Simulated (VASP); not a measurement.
Write the native input for VASP 6.6.1 that does the following.

| Item | Value |
| --- | --- |
| Task | single point |
| Functional | PBEsol |
| Dispersion | D4 |
| Potentials or basis | VASP PAW PBE potentials, release 64 (S, Mo_sv) |
| Cutoff | 400 eV |
| k mesh | 12 × 12 × 1 |
| Occupations | gaussian, width 0.04 eV |
| Spin | no spin polarisation |
| Dipole correction | yes |
| Further INCAR settings | ALGO = Normal; EDIFF = 1e-06; NBANDS = 20; NELMDL = -8 |

The structure of MoS2 lies in POSCAR:

```
MoS2
1.0
    3.1988338854      0.0000000000      0.0000000000
   -1.5994169427      2.7702714073      0.0000000000
    0.0000000000      0.0000000000     25.9200000000
S Mo
2 1
Direct
    0.6666666667      0.3333333333      0.3025006898
    0.6666666667      0.3333333333      0.4209089630
    0.3333333333      0.6666666667      0.3617703135
```

These files were run (other wordings do the same):

INCAR

```
SYSTEM = MoS2
PREC = Accurate
ENCUT = 400
EDIFF = 1E-6
ISMEAR = 0
SIGMA = 0.04
LREAL = .FALSE.
LASPH = .TRUE.
NELM = 120
ALGO = Normal
ISIF = 2
LWAVE = .FALSE.
LCHARG = .FALSE.
LDIPOL = .TRUE.
IDIPOL = 3
DIPOL = 0.5 0.5 0.362
GGA = PS
IVDW = 13
NBANDS = 20
GGA_COMPAT = .FALSE.
NELMDL = -8
```

KPOINTS

```
Automatic mesh
0
G
  12 12 1
  0 0 0
```

Potentials or basis: VASP PAW PBE potentials, release 64 (S, Mo_sv).

Launch:

```bash
$ cat potpaw_PBE.64/S/POTCAR potpaw_PBE.64/Mo_sv/POTCAR > POTCAR
$ mpirun -np 1 vasp_std > vasp.out
```

Results of the run:

The largest force is 0.062 eV/Å. The band gap on the k mesh is 1.40 eV (least direct gap 1.59 eV) and the dispersion energy per atom is -0.164 eV.

Caveat: the PAW data sets were made with another functional, which shifts forces and pressure a little.

It took 110 s on 1 thread of Intel Xeon 8481C (shared host), peak memory 0.3 GiB.
